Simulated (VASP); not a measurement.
# Zr (Cmcm) in VASP: a series of runs

Runs on Zr. Level: PBEsol. Tasks: single point.

Program: VASP 6.6.1. These are calculated values, not measurements. Logs are shortened: lines on timing, memory, paths and dates and some standing lists are left out, and cuts for length are marked.

### 1 The cell of the first run

Symmetry: Cmcm, No. 63, orthorhombic system. Conventional cell: a = 3.232 Å, b = 5.794 Å, c = 5.147 Å, α = 90.00°, β = 90.00°, γ = 90.00°. Zr (site symmetry m2m) has 12 Zr at 3.19 to 3.32 Å within 4.2 Å.

### 2 Single point, PBEsol (strain +0.0350 x Voigt [0, 1, 0, 0, 0, 0])

File INCAR:

```
SYSTEM = Zr
  ALGO = Fast
  EDIFF = 1E-6
  ENCUT = 520
  GGA = PS
  ISIF = 2
  ISMEAR = 0
  LASPH = .True.
  LCHARG = .False.
  LREAL = .False.
  LWAVE = .False.
  NBANDS = 19
  NELM = 80
  PREC = Accurate
  SIGMA = 0.15
```

File KPOINTS:

```
k-points
0
Gamma
  18 18 10
  0 0 0
```

File POSCAR:

```
Zr
1.0
    3.2319982225      0.0000000000      0.0000000000
   -1.6159991112      2.8969573055      0.0000000000
    0.0000000000      0.0000000000      5.1470000000
Zr
2
Direct
    0.3333333333      0.6666666667      0.2500000000
    0.6666666667      0.3333333333      0.7500000000
```

Potentials or basis: VASP PAW PBE potentials, release 64 (Zr_sv).

On the command line:

```bash
> cat potpaw_PBE.64/Zr_sv/POTCAR > POTCAR
> mpirun -np 1 vasp_std > vasp.out
```

OUTCAR:

```text
SYSTEM = Zr
   EDIFF = 1E-6
   ENCUT = 520
   GGA = PS
   ISIF = 2
   ISMEAR = 0
   LASPH = .True.
   LREAL = .False.
   NELM = 80
   PREC = Accurate

 ion  position               nearest neighbor table
   1  0.333  0.667  0.250-   2 3.19   2 3.19   2 3.19   2 3.19   2 3.22   2 3.22
   2  0.667  0.333  0.750-   1 3.19   1 3.19   1 3.19   1 3.19   1 3.22   1 3.22

  LATTYP: Found a base centered orthorhombic cell.
 ALAT       =     3.2319982225
 B/A-ratio  =     1.7926725859
 C/A-ratio  =     1.5925132521

  Lattice vectors:

 A1 = (   1.6159991112,  -2.8969573055,   0.0000000000)
 A2 = (   1.6159991113,   2.8969573055,   0.0000000000)
 A3 = (   0.0000000000,   0.0000000000,   5.1470000000)

Analysis of symmetry for initial positions (statically):
=====================================================================
 Subroutine PRICEL returns:
 Original cell was already a primitive cell.

 Routine SETGRP: Setting up the symmetry group for a
 base centered orthorhombic supercell.

 Subroutine GETGRP returns: Found  8 space group operations
 (whereof  4 operations were pure point group operations)
 out of a pool of  8 trial point group operations.

The static configuration has the point symmetry C_2h.
 The point group associated with its full space group is D_2h.

Analysis of symmetry for dynamics (positions and initial velocities):
=====================================================================
 Subroutine PRICEL returns:
 Original cell was already a primitive cell.

 Routine SETGRP: Setting up the symmetry group for a
 base centered orthorhombic supercell.

 Subroutine GETGRP returns: Found  8 space group operations
 (whereof  4 operations were pure point group operations)
 out of a pool of  8 trial point group operations.

The dynamic configuration has the point symmetry C_2h.
 The point group associated with its full space group is D_2h.

 Subroutine INISYM returns: Found  8 space group operations
 (whereof  4 operations are pure point group operations),
 and found     1 'primitive' translations

----------------------------------------------------------------------------------------

                                     Primitive cell

  volume of cell :      48.1912

  direct lattice vectors                    reciprocal lattice vectors
     3.231998223  0.000000000  0.000000000     0.309406111  0.172594881  0.000000000
    -1.615999111  2.896957305  0.000000000     0.000000000  0.345189761  0.000000000
     0.000000000  0.000000000  5.147000000     0.000000000  0.000000000  0.194287935

  length of vectors
     3.231998223  3.317199837  5.147000000     0.354289619  0.345189761  0.194287935

  position of ions in fractional coordinates (direct lattice)
     0.333333333  0.666666667  0.250000000
     0.666666667  0.333333333  0.750000000

  ion indices of the primitive-cell ions
   primitive index   ion index
                 1           1
                 2           2

----------------------------------------------------------------------------------------

 KPOINTS: k-points

Automatic generation of k-mesh.
 Grid dimensions read from file:
 generate k-points for:   18   18   10

 Generating k-lattice:

  Cartesian coordinates                     Fractional coordinates (reciprocal lattice)
     0.017189228  0.009588604  0.000000000     0.055555556  0.000000000  0.000000000
     0.000000000  0.019177209  0.000000000     0.000000000  0.055555556  0.000000000
     0.000000000  0.000000000  0.019428793     0.000000000  0.000000000  0.100000000

  Length of vectors
     0.019682757  0.019177209  0.019428793

  Shift w.r.t. Gamma in fractional coordinates (k-lattice)
     0.000000000  0.000000000  0.000000000

 Subroutine IBZKPT returns following result:
 ===========================================

 Found    546 irreducible k-points:

 Following reciprocal coordinates:
            Coordinates               Weight
  0.000000  0.000000  0.000000      1.000000
  0.055556 -0.000000  0.000000      4.000000
  0.111111 -0.000000  0.000000      4.000000
  0.166667  0.000000  0.000000      4.000000
  0.222222  0.000000  0.000000      4.000000
  0.277778 -0.000000  0.000000      4.000000
[... 16 lines left out ...]
 -0.333333  0.055556  0.000000      4.000000
 -0.277778  0.055556  0.000000      4.000000
 [... further k-points ...]
   k-points           NKPTS =    546   k-points in BZ     NKDIM =    546   number of bands    NBANDS=     19
   number of dos      NEDOS =    301   number of ions     NIONS =      2
   total plane-waves  NPLWV =  26880
   dimension x,y,z NGX =    24 NGY =   28 NGZ =   40
   dimension x,y,z NGXF=    48 NGYF=   56 NGZF=   80
   ions per type =               2
   NGX,Y,Z   is equivalent  to a cutoff of  12.35, 14.03, 12.92 a.u.
   NGXF,Y,Z  is equivalent  to a cutoff of  24.69, 28.07, 25.84 a.u.
 SYSTEM =  Zr
   PREC   = accura    normal or accurate (medium, high low for compatibility)
   ISTART =      0    job   : 0-new  1-cont  2-samecut
   ICHARG =      2    charge: 1-file 2-atom 10-const
   ISPIN  =      1    spin polarized calculation?
   LNONCOLLINEAR =      F non collinear calculations
   LSORBIT =      F    spin-orbit coupling
   LASPH  =      T    aspherical Exc in radial PAW
   ENCUT  =  520.0 eV  38.22 Ry    6.18 a.u.   6.01  6.17  9.57*2*pi/ulx,y,z
   NELM   =     80;   NELMIN=  2; NELMDL= -5     # of ELM steps
   EDIFF  = 0.1E-05   stopping-criterion for ELM
   LREAL  =      F    real-space projection
   EDIFFG = 0.1E-04   stopping-criterion for IOM
   NSW    =      0    number of steps for IOM
   IBRION =     -1    ionic relax: 0-MD 1-quasi-New 2-CG
   NFREE  =      0    steps in history (QN), initial steepest desc. (CG)
   ISIF   =      2    stress and relaxation
   ISYM   =      2    0-nonsym 1-usesym 2-fastsym
   POTIM  = 0.5000    time-step for ionic-motion
   TEBEG  =    0.0;   TEEND  =   0.0 temperature during run
   PSTRESS=    0.0 pullay stress
   NELECT =      24.0000    total number of electrons
   NUPDOWN=      -1.0000    fix difference up-down
   EMIN   =  10.00;   EMAX   =-10.00  energy-range for DOS
   EFERMI =   0.00;   METHOD = LEGACY
   ISMEAR =     0;   SIGMA  =   0.15  broadening in eV -4-tet -1-fermi 0-gaus
   EFERMI_NEDOS =   21; number of points for ismear=-14 and -15
   IALGO  =     68    algorithm
   IMIX   =      4    mixing-type and parameters
     AMIX     =   0.40;   BMIX     =  1.00
     AMIX_MAG =   1.60;   BMIX_MAG =  1.00
  volume/ion in A,a.u.               =      24.10       162.60
  Fermi-wavevector in a.u.,A,eV,Ry     =   1.297646  2.452195 22.910636  1.683884
  Thomas-Fermi vector in A             =   2.429025
   LORBIT       =      0    0 simple, 1 ext, 2 COOP (PROOUT), +10 PAW based schemes
   GGA     = PS    functional components
   LHFCALC =     F    Hartree Fock is set to
   AEXX    =    0.0000 exact exchange contribution
   IVDW    =     0    specifies the selected vdW correction
   LEPSILON=     F    determine dielectric tensor
   LRPA    =     F    only Hartree local field effects (RPA)
 non-spin polarized calculation
 RMM-DIIS sequential band-by-band and
 Gauss-broadening in eV      SIGMA  =   0.15
  energy-cutoff  :      520.00
  volume of cell :       48.19
 maximum number of plane-waves:      1316
   NGX = 13   NGY = 13   NGZ = 19

 number of electron      24.0000000 magnetization

 Free energy of the ion-electron system (eV)
  ---------------------------------------------------
  ext. energy  EPLUGINS =         0.00000000
  ---------------------------------------------------
  free energy    TOTEN  =       -18.09940747 eV

  energy without entropy =      -18.07612128  energy(sigma->0) =      -18.08776437

 E-fermi :   8.4862     XC(G=0): -11.0450

 val. band max:        8.4828477638   @ k =   0.2778   0.3333   0.3000
 cond. band min:       8.4896473203   @ k =   0.3889   0.2222   0.5000
 fundamental gap:      0.0067995564
 Fermi energy:         8.4862028980

 k-point     1 :       0.0000    0.0000    0.0000
  band No.  band energies     occupation
      1     -40.3219      2.00000
      2     -40.1776      2.00000
      3     -18.8330      2.00000
      4     -18.0637      2.00000
      5     -18.0229      2.00000
      6     -17.9233      2.00000
[... 11 lines left out ...]
     18      10.5162      0.00000
     19      12.6749      0.00000

 k-point     2 :       0.0556   -0.0000    0.0000
  band No.  band energies     occupation
      1     -40.3188      2.00000
      2     -40.1765      2.00000
      3     -18.8242      2.00000
      4     -18.0723      2.00000
      5     -18.0398      2.00000
      6     -17.9295      2.00000
[... 11 lines left out ...]
     18      10.4190      0.00000
     19      12.7515      0.00000

 k-point     3 :       0.1111   -0.0000    0.0000
  band No.  band energies     occupation
      1     -40.3096      2.00000
      2     -40.1731      2.00000
      3     -18.7981      2.00000
      4     -18.1091      2.00000
      5     -18.0752      2.00000
      6     -17.9691      2.00000
[... 11 lines left out ...]
     18      10.2657      0.00000
     19      12.9120      0.00000

 k-point     4 :       0.1667    0.0000    0.0000
  band No.  band energies     occupation
      1     -40.2953      2.00000
      2     -40.1682      2.00000
      3     -18.7565      2.00000
      4     -18.1874      2.00000
      5     -18.1063      2.00000
      6     -18.0496      2.00000
[... 407 lines left out ...]
     18      12.8364      0.00000
     19      13.5046      0.00000

 k-point    23 :      -0.3333    0.0556    0.0000
  band No.  band energies     occupation
      1     -40.2440      2.00000
      2     -40.1552      2.00000
      3     -18.5956      2.00000
      4     -18.4524      2.00000
      5     -18.3257      2.00000
      6     -18.1776      2.00000
[... 11 lines left out ...]
     18      12.1098      0.00000
     19      13.4246      0.00000

 k-point    24 :      -0.2778    0.0556    0.0000
  band No.  band energies     occupation
      1     -40.2644      2.00000
      2     -40.1592      2.00000
      3     -18.6629      2.00000
      4     -18.3489      2.00000
      5     -18.2387      2.00000
      6     -18.1365      2.00000
[... 11 lines left out ...]
     18      11.4461      0.00000
     19      13.3088      0.00000

 [... further k-points ...]

------------------------ aborting loop because EDIFF is reached ----------------------------------------

  FORCE on cell =-STRESS in cart. coord.  units (eV):
  Direction    XX          YY          ZZ          XY          YZ          ZX
  --------------------------------------------------------------------------------------
  -------------------------------------------------------------------------------------
  Total       -1.5397535     -2.3926444     -1.5160861     -0.0000000     -0.0000000      0.0000000
  in kB      -51.1910922    -79.5465527    -50.4042392     -0.0000000     -0.0000000      0.0000000
  external PRESSURE =     -60.3806280 kB  Pullay stress =       0.0000000 kB

 VOLUME and BASIS-vectors are now :
 -----------------------------------------------------------------------------
  energy-cutoff  :      520.00
  volume of cell :       48.19
      direct lattice vectors                 reciprocal lattice vectors
     3.231998223  0.000000000  0.000000000     0.309406111  0.172594881  0.000000000
    -1.615999111  2.896957305  0.000000000     0.000000000  0.345189761  0.000000000
     0.000000000  0.000000000  5.147000000     0.000000000  0.000000000  0.194287935

 POSITION                                       TOTAL-FORCE (eV/Angst)
 -----------------------------------------------------------------------------------
     -0.00000      1.93130      1.28675         0.000000      0.055930      0.000000
      1.61600      0.96565      3.86025        -0.000000     -0.055930      0.000000
 -----------------------------------------------------------------------------------
    total drift:                                0.000000     -0.000000      0.000000

  FREE ENERGIE OF THE ION-ELECTRON SYSTEM (eV)
  ---------------------------------------------------
  free  energy   TOTEN  =       -18.0994074653 eV

  energy  without entropy=      -18.0761212765  energy(sigma->0) =      -18.08776437
```

Wall time 26 min (1 thread of Intel Xeon 8259CL, shared host); peak memory 0.46 GiB.

What came out:

| Quantity | Value |
| --- | --- |
| Free energy | -18.0994 eV |
| Pressure | -6.0 GPa |
| Largest force | 0.056 eV/Å |
| Band gap on the k mesh | zero (bands 12 and 13 overlap by 1.37 eV) |

Forces in eV/Å, atoms in the order of the input:
```
Zr   0.000  0.056  0.000
Zr   0.000 -0.056  0.000
```

Levels at points of the mesh, in eV from the Fermi level:
| k point | band 8 | band 9 | band 10 | band 11 | band 12 | band 13 | band 14 | band 15 | band 16 | band 17 |
| --- | --- | --- | --- | --- | --- | --- | --- | --- | --- | --- |
| (0.00, 0.00, 0.00) | -26.37 | -5.60 | -2.94 | 0.56 | 1.10 | 1.13 | 1.20 | 1.29 | 1.77 | 1.87 |
| (0.50, 0.00, 0.00) | -26.49 | -2.46 | -2.46 | -2.02 | -0.26 | 0.31 | 0.87 | 1.57 | 4.62 | 5.03 |
| (0.00, 0.50, 0.00) | -26.44 | -2.51 | -2.44 | -2.01 | -0.46 | 0.64 | 0.78 | 1.32 | 4.56 | 4.98 |
| (0.00, 0.00, 0.50) | -26.44 | -3.90 | -3.90 | 0.12 | 0.12 | 0.47 | 0.47 | 0.93 | 0.93 | 3.72 |
| (0.50, 0.00, 0.50) | -26.60 | -2.76 | -2.76 | -0.94 | -0.94 | 1.57 | 1.57 | 1.99 | 1.99 | 4.80 |
| (0.00, 0.50, 0.50) | -26.56 | -2.79 | -2.79 | -0.97 | -0.97 | 1.37 | 1.37 | 2.25 | 2.25 | 4.81 |

Caveat: the cell differs from its parent crystal (strain +0.0350 x Voigt [0, 1, 0, 0, 0, 0]); the cell stands under tension; the PAW data sets were made with another functional, which shifts forces and pressure a little.

### 3 Single point, PBEsol (strain +0.0400 x Voigt [0, 1, 0, 0, 0, 0])

File INCAR:

```
ALGO     = Fast           # electronic algorithm
EDIFF    = 1E-6           # SCF threshold, eV
ENCUT    = 520            # plane-wave cutoff, eV
GGA      = PS             # functional
ISIF     = 2              # what is computed and relaxed
ISMEAR   = 0              # smearing method
LASPH    = T              # aspherical terms in the spheres
LCHARG   = F              # write CHGCAR
LREAL    = F              # projectors in reciprocal space
LWAVE    = F              # write WAVECAR
NBANDS   = 19             # bands
NELM     = 60             # most SCF steps
PREC     = Accurate       # precision mode
SIGMA    = 0.15           # smearing width, eV
```

File KPOINTS:

```
k-points
0
Gamma
  18 18 10
```

File POSCAR:

```
Zr
1.0
    3.2319982225      0.0000000000      0.0000000000
   -1.6159991112      2.9109522683      0.0000000000
    0.0000000000      0.0000000000      5.1470000000
Zr
2
Direct
    0.3333333333      0.6666666667      0.2500000000
    0.6666666667      0.3333333333      0.7500000000
```

Potentials or basis: VASP PAW PBE potentials, release 64 (Zr_sv).

On the command line:

```bash
> cat potpaw_PBE.64/Zr_sv/POTCAR > POTCAR
> mpirun -np 1 vasp_std > vasp.out
```

Wall time 26 min (1 thread of Intel Xeon 8259CL, shared host); peak memory 0.46 GiB.

The run converged. Its results:

| Property | Result |
| --- | --- |
| Free energy | -18.0876 eV |
| Pressure | -6.4 GPa |
| Largest force | 0.063 eV/Å |
| Band gap on the k mesh | zero (bands 12 and 13 overlap by 1.41 eV) |

Forces in eV/Å, atoms in the order of the input:
```
Zr   0.000  0.063  0.000
Zr   0.000 -0.063  0.000
```

Stress tensor (GPa, compression positive):
```
-5.35  0.00  0.00
 0.00 -8.52  0.00
 0.00  0.00 -5.33
```

Levels at points of the mesh, in eV from the Fermi level:
```csv
k point,band 9,band 10,band 11,band 12,band 13,band 14,band 15,band 16
"(0.00, 0.00, 0.00)",-5.59,-2.92,0.52,1.13,1.14,1.20,1.26,1.80
"(0.50, 0.00, 0.00)",-2.45,-2.44,-2.01,-0.26,0.28,0.89,1.59,4.57
"(0.00, 0.50, 0.00)",-2.50,-2.42,-1.99,-0.49,0.66,0.79,1.30,4.51
"(0.00, 0.00, 0.50)",-3.89,-3.89,0.13,0.13,0.43,0.43,0.96,0.96
"(0.50, 0.00, 0.50)",-2.74,-2.74,-0.92,-0.92,1.57,1.57,1.96,1.96
"(0.00, 0.50, 0.50)",-2.78,-2.78,-0.96,-0.96,1.34,1.34,2.26,2.26
```

Caveat: the cell differs from its parent crystal (strain +0.0400 x Voigt [0, 1, 0, 0, 0, 0]); the cell stands under tension; the PAW data sets were made with another functional, which shifts forces and pressure a little.
